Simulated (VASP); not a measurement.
CrTe2: single point with PBEsol

The system is CrTe2, a slab with vacuum.

```xyz
3
Lattice="3.4951 0.0000 0.0000 -1.7476 3.0269 0.0000 0.0000 0.0000 30.5429" Properties=species:S:1:pos:R:3 pbc="T T T"
Cr    0.0000    0.0000    9.0000
Te    0.0000    2.0179   10.6866
Te    1.7476    1.0090    7.3134
```

```
Program             : VASP 6.6.1
Task                : single point
Functional          : PBEsol
Potentials or basis : VASP PAW PBE potentials, release 64 (Cr_pv, Te)
Cutoff              : 400 eV
k mesh              : 6 × 6 × 1
Occupations         : gaussian, width 0.5 eV
Spin                : no spin polarisation
```

| Quantity | Value |
| --- | --- |
| Largest force | 0.122 eV/Å |
| Band gap on the k mesh | 0.03 eV (least direct gap 0.11 eV) |

Forces on the atoms (eV/Å):
```
Cr   0.000  0.000  0.000
Te   0.000  0.000 -0.122
Te   0.000  0.000  0.122
```

Levels at points of the mesh, in eV from the valence-band top:
| k point | band 9 | band 10 | band 11 | band 12 | band 13 | band 14 | band 15 | band 16 |
| --- | --- | --- | --- | --- | --- | --- | --- | --- |
| (0.00, 0.00, 0.00) | -2.06 | -0.71 | -0.67 | -0.67 | 1.63 | 1.63 | 3.30 | 3.30 |
| (0.50, 0.00, 0.00) | -2.40 | -2.39 | -1.18 | -0.82 | 0.03 | 0.36 | 2.01 | 2.45 |

It took 61 s on 1 thread of Intel Xeon 8481C, on a shared host, peak memory 0.32 GiB.

Caveat: the smearing spreads over this small gap; so wide a smearing shifts energies and pressures; the PAW data sets were made with another functional, which shifts forces and pressure a little; spin-orbit coupling is left out, which moves the levels of the heavy elements. Spin polarisation is off, so any magnetic state and its effect on volume and gap are missing.
